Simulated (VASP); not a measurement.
# Si2S3 (R-3m) in VASP: single point with r2SCAN

Aim: the single point of Si2S3 with r2SCAN.

Everything below comes from runs of VASP 6.6.1. Logs are shortened: lines on timing, memory, paths and dates and some standing lists are left out, and cuts for length are marked.

## Step 1: The cell of the first run

It takes space group R-3m (No. 166, trigonal). The conventional cell has a = 3.442 Å, b = 3.442 Å, c = 26.248 Å, α = 90.00°, β = 90.00°, γ = 120.00°. Within 3.1 Å of Si (site symmetry 3m) lie 6 S at 2.33 to 2.47 Å. Within 3.5 Å of S (site symmetry -3m) lie 6 Si at 2.47 Å and 12 S at 3.34 to 3.44 Å. S (site symmetry 3m) has 3 Si at 2.33 Å within 3.1 Å.

## Step 2: Single point, r2SCAN

Input file POSCAR:

```
Si2S3
1.0
    1.7209113297      0.9935686194      8.7494325848
   -1.7209113297      0.9935686194      8.7494325848
    0.0000000000     -1.9871372388      8.7494325848
Si S
2 3
Direct
    0.3895115274      0.3895115274      0.3895115274
    0.6104884726      0.6104884726      0.6104884726
    0.0000000000      0.0000000000      0.0000000000
    0.2310560837      0.2310560837      0.2310560837
    0.7689439163      0.7689439163      0.7689439163
```

Input file INCAR.step1:

```
ALGO = Normal ; EDIFF = 1E-5
ENCUT = 580 ; GGA = PE
GGA_COMPAT = False ; ISMEAR = 0
KPAR = 8 ; LASPH = True
LCHARG = False ; LREAL = False
LWAVE = True ; NBANDS = 21
NELM = 120 ; PREC = Accurate
SIGMA = 0.1
```

Input file INCAR.step2:

```
ALGO = Normal ; EDIFF = 1E-6
ENCUT = 580 ; GGA_COMPAT = False
ISIF = 2 ; ISMEAR = 0
ISTART = 1 ; KPAR = 8
LASPH = True ; LCHARG = False
LMIXTAU = True ; LREAL = False
LWAVE = False ; METAGGA = R2SCAN
NBANDS = 21 ; NELM = 120
PREC = Accurate ; SIGMA = 0.1
```

Input file KPOINTS:

```
k-points
0
Gamma
  6 6 6
```

Potentials or basis: VASP PAW PBE potentials, release 64 (Si, S).

On the command line:

```
> cat potpaw_PBE.64/Si/POTCAR potpaw_PBE.64/S/POTCAR > POTCAR
> cp INCAR.step1 INCAR
> mpirun -np 8 vasp_std > vasp.out
> cp INCAR.step2 INCAR
> mpirun -np 8 vasp_std > vasp.out
```

OUTCAR:

```text
EDIFF = 1E-6
   ENCUT = 580
   ISIF = 2
   ISMEAR = 0
   ISTART = 1
   LASPH = True
   LREAL = False
   METAGGA = R2SCAN
   NELM = 120
   PREC = Accurate

 ion  position               nearest neighbor table
   1  0.390  0.390  0.390-   5 2.33   5 2.33   5 2.33   3 2.47   3 2.47   3 2.47
   2  0.610  0.610  0.610-   4 2.33   4 2.33   4 2.33   3 2.47   3 2.47   3 2.47
   3  0.000  0.000  0.000-   2 2.47   1 2.47   2 2.47   2 2.47   1 2.47   1 2.47
   4  0.231  0.231  0.231-   2 2.33   2 2.33   2 2.33
   5  0.769  0.769  0.769-   1 2.33   1 2.33   1 2.33

  LATTYP: Found a trigonal (rhomboedric) cell.
 ALAT       =     8.9722508303
 COS(alpha) =     0.9264226452

  Lattice vectors:

 A1 = (   1.7209113297,   0.9935686194,   8.7494325848)
 A2 = (  -1.7209113297,   0.9935686194,   8.7494325848)
 A3 = (   0.0000000000,  -1.9871372388,   8.7494325848)

Analysis of symmetry for initial positions (statically):
=====================================================================
 Subroutine PRICEL returns:
 Original cell was already a primitive cell.

 Routine SETGRP: Setting up the symmetry group for a
 trigonal (rhombohedral) supercell.

 Subroutine GETGRP returns: Found 12 space group operations
 (whereof 12 operations were pure point group operations)
 out of a pool of 12 trial point group operations.

The static configuration has the point symmetry D_3d.

Analysis of symmetry for dynamics (positions and initial velocities):
=====================================================================
 Subroutine PRICEL returns:
 Original cell was already a primitive cell.

 Routine SETGRP: Setting up the symmetry group for a
 trigonal (rhombohedral) supercell.

 Subroutine GETGRP returns: Found 12 space group operations
 (whereof 12 operations were pure point group operations)
 out of a pool of 12 trial point group operations.

The dynamic configuration has the point symmetry D_3d.

 Subroutine INISYM returns: Found 12 space group operations
 (whereof 12 operations are pure point group operations),
 and found     1 'primitive' translations

----------------------------------------------------------------------------------------

                                     Primitive cell

  volume of cell :      89.7610

  direct lattice vectors                    reciprocal lattice vectors
     1.720911330  0.993568619  8.749432585     0.290543732  0.167745502  0.038097709
    -1.720911330  0.993568619  8.749432585    -0.290543732  0.167745502  0.038097709
     0.000000000 -1.987137239  8.749432585     0.000000000 -0.335491004  0.038097709

  length of vectors
     8.972250830  8.972250830  8.972250830     0.337647226  0.337647226  0.337647226

  position of ions in fractional coordinates (direct lattice)
     0.389511527  0.389511527  0.389511527
     0.610488473  0.610488473  0.610488473
     0.000000000  0.000000000  0.000000000
     0.231056084  0.231056084  0.231056084
     0.768943916  0.768943916  0.768943916

  ion indices of the primitive-cell ions
   primitive index   ion index
                 1           1
                 2           2
                 3           3
                 4           4
                 5           5

----------------------------------------------------------------------------------------

 KPOINTS: k-points

Automatic generation of k-mesh.
 Grid dimensions read from file:
 generate k-points for:    6    6    6

 Generating k-lattice:

  Cartesian coordinates                     Fractional coordinates (reciprocal lattice)
     0.048423955  0.027957584  0.006349618     0.166666667  0.000000000  0.000000000
    -0.048423955  0.027957584  0.006349618     0.000000000  0.166666667  0.000000000
     0.000000000 -0.055915167  0.006349618     0.000000000  0.000000000  0.166666667

  Length of vectors
     0.056274538  0.056274538  0.056274538

  Shift w.r.t. Gamma in fractional coordinates (k-lattice)
     0.000000000  0.000000000  0.000000000

 Subroutine IBZKPT returns following result:
 ===========================================

 Found     32 irreducible k-points:

 Following reciprocal coordinates:
            Coordinates               Weight
  0.000000  0.000000  0.000000      1.000000
  0.166667 -0.000000  0.000000      6.000000
  0.333333  0.000000 -0.000000      6.000000
  0.500000  0.000000 -0.000000      3.000000
  0.166667  0.166667  0.000000      6.000000
  0.333333  0.166667 -0.000000     12.000000
[... 16 lines left out ...]
  0.500000  0.500000  0.166667      6.000000
 -0.333333  0.500000  0.166667     12.000000
 [... further k-points ...]
   k-points           NKPTS =     32   k-points in BZ     NKDIM =     32   number of bands    NBANDS=     21
   number of dos      NEDOS =    301   number of ions     NIONS =      5
   total plane-waves  NPLWV = 343000
   dimension x,y,z NGX =    70 NGY =   70 NGZ =   70
   dimension x,y,z NGXF=   140 NGYF=  140 NGZF=  140
   ions per type =               2   3
   NGX,Y,Z   is equivalent  to a cutoff of  12.97, 12.97, 12.97 a.u.
   NGXF,Y,Z  is equivalent  to a cutoff of  25.94, 25.94, 25.94 a.u.
 SYSTEM =  unknown system
   PREC   = accura    normal or accurate (medium, high low for compatibility)
   ISTART =      1    job   : 0-new  1-cont  2-samecut
   ICHARG =      0    charge: 1-file 2-atom 10-const
   ISPIN  =      1    spin polarized calculation?
   LNONCOLLINEAR =      F non collinear calculations
   LSORBIT =      F    spin-orbit coupling
   LASPH  =      T    aspherical Exc in radial PAW
   ENCUT  =  580.0 eV  42.63 Ry    6.53 a.u.  17.62 17.62 17.62*2*pi/ulx,y,z
   NELM   =    120;   NELMIN=  2; NELMDL=  0     # of ELM steps
   EDIFF  = 0.1E-05   stopping-criterion for ELM
   LREAL  =      F    real-space projection
   EDIFFG = 0.1E-04   stopping-criterion for IOM
   NSW    =      0    number of steps for IOM
   IBRION =     -1    ionic relax: 0-MD 1-quasi-New 2-CG
   NFREE  =      0    steps in history (QN), initial steepest desc. (CG)
   ISIF   =      2    stress and relaxation
   ISYM   =      2    0-nonsym 1-usesym 2-fastsym
   POTIM  = 0.5000    time-step for ionic-motion
   TEBEG  =    0.0;   TEEND  =   0.0 temperature during run
   PSTRESS=    0.0 pullay stress
   NELECT =      26.0000    total number of electrons
   NUPDOWN=      -1.0000    fix difference up-down
   EMIN   =  10.00;   EMAX   =-10.00  energy-range for DOS
   EFERMI =   0.00;   METHOD = LEGACY
   ISMEAR =     0;   SIGMA  =   0.10  broadening in eV -4-tet -1-fermi 0-gaus
   EFERMI_NEDOS =   21; number of points for ismear=-14 and -15
   IALGO  =     38    algorithm
   IMIX   =      4    mixing-type and parameters
     AMIX     =   0.40;   BMIX     =  1.00
     AMIX_MAG =   1.60;   BMIX_MAG =  1.00
  volume/ion in A,a.u.               =      17.95       121.15
  Fermi-wavevector in a.u.,A,eV,Ry     =   1.083187  2.046927 15.963636  1.173294
  Thomas-Fermi vector in A             =   2.219247
   LORBIT       =      0    0 simple, 1 ext, 2 COOP (PROOUT), +10 PAW based schemes
   METAGGA = R2SCAN    functional components
   LHFCALC =     F    Hartree Fock is set to
   AEXX    =    0.0000 exact exchange contribution
   IVDW    =     0    specifies the selected vdW correction
   LEPSILON=     F    determine dielectric tensor
   LRPA    =     F    only Hartree local field effects (RPA)
 non-spin polarized calculation
 Gauss-broadening in eV      SIGMA  =   0.10
  energy-cutoff  :      580.00
  volume of cell :       89.76
 maximum number of plane-waves:      2872
   NGX = 35   NGY = 35   NGZ = 35

 number of electron      26.0000000 magnetization

 Free energy of the ion-electron system (eV)
  ---------------------------------------------------
  ext. energy  EPLUGINS =         0.00000000
  ---------------------------------------------------
  free energy    TOTEN  =       -43.29947784 eV

  energy without entropy =      -43.29617681  energy(sigma->0) =      -43.29782732

 E-fermi :   7.3195     XC(G=0): -10.4144

 val. band max:        7.3176331542   @ k =  -0.1667   0.5000   0.1667
 cond. band min:       7.3237331039   @ k =  -0.3333   0.3333   0.0000
 fundamental gap:      0.0060999498
 Fermi energy:         7.3194551892

 k-point     1 :       0.0000    0.0000    0.0000
  band No.  band energies     occupation
      1     -10.7741      2.00000
      2      -9.4293      2.00000
      3      -8.1006      2.00000
      4      -1.8276      2.00000
      5       0.9733      2.00000
      6       3.7127      2.00000
[... 13 lines left out ...]
     20      11.6050      0.00000
     21      12.8880      0.00000

 k-point     2 :       0.1667   -0.0000    0.0000
  band No.  band energies     occupation
      1     -10.3930      2.00000
      2      -9.0928      2.00000
      3      -7.8654      2.00000
      4      -1.6879      2.00000
      5       0.5468      2.00000
      6       1.7382      2.00000
[... 13 lines left out ...]
     20      12.0178      0.00000
     21      12.7645      0.00000

 k-point     3 :       0.3333    0.0000   -0.0000
  band No.  band energies     occupation
      1      -9.3380      2.00000
      2      -8.2277      2.00000
      3      -7.4200      2.00000
      4      -2.5206      2.00000
      5      -0.9611      2.00000
      6      -0.6154      2.00000
[... 13 lines left out ...]
     20      13.0427      0.00000
     21      14.2150      0.00000

 k-point     4 :       0.5000    0.0000   -0.0000
  band No.  band energies     occupation
      1      -8.2918      2.00000
      2      -7.6823      2.00000
      3      -7.4616      2.00000
      4      -3.5809      2.00000
      5      -2.0127      2.00000
      6      -1.3147      2.00000
[... 13 lines left out ...]
     20      13.8159      0.00000
     21      14.2446      0.00000

 k-point     5 :       0.1667    0.1667    0.0000
  band No.  band energies     occupation
      1     -10.3911      2.00000
      2      -9.1011      2.00000
      3      -7.8562      2.00000
      4      -1.7009      2.00000
      5       0.5010      2.00000
      6       1.7698      2.00000
[... 13 lines left out ...]
     20      12.0419      0.00000
     21      12.7083      0.00000

 k-point     6 :       0.3333    0.1667   -0.0000
  band No.  band energies     occupation
      1      -9.6669      2.00000
      2      -8.4962      2.00000
      3      -7.4916      2.00000
      4      -1.7884      2.00000
      5      -0.9209      2.00000
      6       0.4178      2.00000
[... 13 lines left out ...]
     20      12.1648      0.00000
     21      13.2586      0.00000

 k-point     7 :       0.5000    0.1667   -0.0000
  band No.  band energies     occupation
      1      -8.4777      2.00000
      2      -7.6599      2.00000
      3      -7.3034      2.00000
      4      -3.0750      2.00000
      5      -2.1003      2.00000
      6      -0.9144      2.00000
[... 13 lines left out ...]
     20      13.2598      0.00000
     21      13.9139      0.00000
[... 291 lines left out ...]
      1      -9.6562      2.00000
      2      -8.5388      2.00000
      3      -7.4501      2.00000
      4      -1.8202      2.00000
      5      -0.8943      2.00000
      6       0.4219      2.00000
[... 13 lines left out ...]
     20      12.0724      0.00000
     21      13.2523      0.00000

 k-point    21 :      -0.3333    0.3333    0.1667
  band No.  band energies     occupation
      1      -8.4712      2.00000
      2      -7.6845      2.00000
      3      -7.2859      2.00000
      4      -3.0689      2.00000
      5      -2.1118      2.00000
      6      -0.8741      2.00000
[... 13 lines left out ...]
     20      13.5697      0.00000
     21      13.9034      0.00000

 k-point    22 :      -0.1667    0.3333    0.1667
  band No.  band energies     occupation
      1      -8.4810      2.00000
      2      -7.6485      2.00000
      3      -7.3101      2.00000
      4      -3.0906      2.00000
      5      -2.0922      2.00000
      6      -0.9488      2.00000
[... 13 lines left out ...]
     20      13.1959      0.00000
     21      14.0768      0.00000

 k-point    23 :       0.5000    0.5000    0.1667
  band No.  band energies     occupation
      1      -9.3229      2.00000
      2      -8.2867      2.00000
      3      -7.3683      2.00000
      4      -2.4777      2.00000
      5      -1.0495      2.00000
      6      -0.6416      2.00000
[... 13 lines left out ...]
     20      13.0241      0.00000
     21      14.1242      0.00000

 k-point    24 :      -0.3333    0.5000    0.1667
  band No.  band energies     occupation
      1      -8.4697      2.00000
      2      -7.6910      2.00000
      3      -7.2805      2.00000
      4      -3.0737      2.00000
      5      -2.1132      2.00000
      6      -0.8719      2.00000
[... 13 lines left out ...]
     20      13.7122      0.00000
     21      14.2222      0.00000

 [... further k-points ...]

------------------------ aborting loop because EDIFF is reached ----------------------------------------

  FORCE on cell =-STRESS in cart. coord.  units (eV):
  Direction    XX          YY          ZZ          XY          YZ          ZX
  --------------------------------------------------------------------------------------
  -------------------------------------------------------------------------------------
  Total       -0.0006571     -0.0006571      0.0548121      0.0000000      0.0000000     -0.0000000
  in kB       -0.0117284     -0.0117284      0.9783614      0.0000000      0.0000000     -0.0000000
  external PRESSURE =       0.3183015 kB  Pullay stress =       0.0000000 kB

 VOLUME and BASIS-vectors are now :
 -----------------------------------------------------------------------------
  energy-cutoff  :      580.00
  volume of cell :       89.76
      direct lattice vectors                 reciprocal lattice vectors
     1.720911330  0.993568619  8.749432585     0.290543732  0.167745502  0.038097709
    -1.720911330  0.993568619  8.749432585    -0.290543732  0.167745502  0.038097709
     0.000000000 -1.987137239  8.749432585     0.000000000 -0.335491004  0.038097709

 POSITION                                       TOTAL-FORCE (eV/Angst)
 -----------------------------------------------------------------------------------
      0.00000      0.00000     10.22401         0.000000      0.000000      0.042136
      0.00000      0.00000     16.02428         0.000000     -0.000000     -0.042136
      0.00000      0.00000      0.00000         0.000000     -0.000000      0.000000
      0.00000      0.00000      6.06483         0.000000     -0.000000      0.031433
      0.00000      0.00000     20.18347         0.000000     -0.000000     -0.031433
 -----------------------------------------------------------------------------------
    total drift:                               -0.000000     -0.000000      0.000000

  FREE ENERGIE OF THE ION-ELECTRON SYSTEM (eV)
  ---------------------------------------------------
  free  energy   TOTEN  =       -43.2994778352 eV

  energy  without entropy=      -43.2961768106  energy(sigma->0) =      -43.29782732
```

Run time: 9.5 min. Hardware: 8 MPI ranks of Intel Xeon Platinum 8259CL at 2.50GHz (Skylake/Cascade Lake), shared host; peak memory 0.79 GiB.

What came out:

- Free energy: -43.2995 eV
- Pressure: 0.0 GPa
- Largest force: 0.042 eV/Å
- Band gap on the k mesh: zero (bands 13 and 14 overlap by 0.60 eV)

Forces on the atoms (eV/Å):
```
Si   0.000  0.000  0.042
Si   0.000  0.000 -0.042
S    0.000  0.000  0.000
S    0.000  0.000  0.031
S    0.000  0.000 -0.031
```

Caveat: the PAW data sets were made with another functional, which shifts forces and pressure a little.
